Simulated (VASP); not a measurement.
Fe:

```
CELL_PARAMETERS angstrom
-1.44300 1.44300 1.44300
1.44300 -1.44300 1.44300
1.44300 1.44300 -1.44300
ATOMIC_POSITIONS crystal
Fe 0.00000 0.00000 0.00000
```

Base run:

| Quantity | Value |
| --- | --- |
| Program | VASP 6.6.1 |
| Functional | PBEsol |
| Potentials or basis | VASP PAW PBE potentials, release 64 (Fe) |
| Cutoff | 600 eV |
| k mesh | 14 × 14 × 14 |
| Occupations | fermi-dirac, width 0.1 eV |
| Spin | collinear spin, ferromagnetic start |
| Starting moments | [3.65] μB |
| Fixed moment | 3.5 μB |

Its results: pressure 18.6 GPa; site moments Fe +3.38 μB.

The run is repeated on the same cell with these changes: fixed moment from 3.5 μB to 0.7 μB; moments at the start from [3.65] to [0.81]. What comes out?

Pressure -32.4 GPa; site moments Fe +0.71 μB.

Caveats: the PAW data sets were made with another functional, which shifts forces and pressure a little; the total moment is fixed, so each spin has its own Fermi level and the state may be an excited one; the cell stands under pressure (at least some runs); the cell stands under tension (at least some runs).

Run times: of two timed runs behind this (PBEsol single point), the shorter needed 37 s of wall time and the longer 40 s, on one MPI rank of Intel Xeon (Emerald Rapids) or Intel Xeon 8481C. Launch command: `mpirun -np 1 vasp_std > vasp.out`. The hosts were shared, so the times are rough.
